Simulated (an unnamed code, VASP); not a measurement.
# Two plane-wave programs on Cu

```
CELL_PARAMETERS angstrom
5.25921 0.00000 0.00000
0.00000 5.25921 0.00000
0.00000 0.00000 5.25921
ATOMIC_POSITIONS crystal
Cu 0.00000 0.50000 0.50000
Cu 0.50000 0.50000 0.00000
Cu 0.50000 0.00000 0.50000
```

Alike in both runs: task single point; functional r2SCAN; k mesh 6 × 6 × 6; occupations gaussian, width 0.1 eV; collinear spin.

|  | VASP | unnamed code |
| --- | --- | --- |
| version | VASP 6.6.1 | unnamed code |
| potentials or method | VASP PAW PBE potentials, release 64 (Cu) | scalar-relativistic, plane waves, PAW |
| plane-wave cutoff (eV) | 520 | 500 |
| valence electrons in the cell | 33 | 57 |

|  | VASP | unnamed code | unnamed code less VASP |
| --- | --- | --- | --- |
| gap on the k mesh at the Fermi level (eV) | none | none | - |
| net moment per atom (μB) | 0.00 | 0.00 | 0.000 |

VASP's potentials were made for PBE, not for r2SCAN. A gap of «none» marks a metal or a gap that the smearing closes. VASP's potentials hold 33 valence electrons a cell and the unnamed code's 57, so a difference there can come from the potentials and not from the codes. The unnamed code's warnings: seeded moment not kept, stability check not made.

Run times:

|  | VASP | unnamed code |
| --- | --- | --- |
| wall time | not given | 80 s |
| run on | 1 core | 2 threads |
| processor | Intel Xeon 6975P-C (Granite Rapids) | Arm Neoverse N1 |
| launch command | `mpirun -np 1 vasp_std > vasp.out` | `dft run input.yaml --threads 2 --pin off --max-ram 4096MiB --backend cpu --events-out ev --progress --plain --runs-dir out` |

Each run was timed once on a host shared with other jobs, which can slow it. A time includes anything else that the run computed. The unnamed code was a development build. These times show the scale of the cost.
